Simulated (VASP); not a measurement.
A run of VASP 6.6.1 is set up as follows.

File INCAR:

```
  ALGO = Normal
  EDIFF = 1E-7
  EDIFFG = -0.08
  ENCUT = 600
  GGA = PE
  GGA_COMPAT = False
  IBRION = 2
  ISIF = 3
  ISMEAR = 0
  LASPH = True
  LCHARG = False
  LREAL = False
  LWAVE = False
  NELM = 120
  NELMIN = 4
  NSW = 36
  PREC = Accurate
  SIGMA = 0.2
```

KPOINTS

```
k-points
0
Gamma
  7 7 7
```

File POSCAR:

```
ZrC
1.0
    0.0000000000      2.5433378800      2.5433378800
    2.5433378800      0.0000000000      2.5433378800
    2.5433378800      2.5433378800      0.0000000000
Zr C
1 1
Direct
    0.0000000000      0.0000000000      0.0000000000
    0.5000000000      0.5000000000      0.5000000000
```

Potentials or basis: VASP PAW PBE potentials, release 64 (Zr_sv, C).

The run is started by

```bash
$ cat potpaw_PBE.64/Zr_sv/POTCAR potpaw_PBE.64/C/POTCAR > POTCAR
$ mpirun -np 1 vasp_std > vasp.out
```

(1) Estimate the relaxed cell.

(2) Predict the space group after relaxing (to 0.1 Å).

Answers

(1) a = 3.331 Å, b = 3.331 Å, c = 3.331 Å, α = 60.00°, β = 60.00°, γ = 60.00°.

(2) Fm-3m (No. 225).

Run time: the PBE cell relaxation behind this (2 atoms in its input) needed 54 s of wall time on one MPI rank of Intel Xeon 8481C. The host was shared with other jobs, which can slow a run.
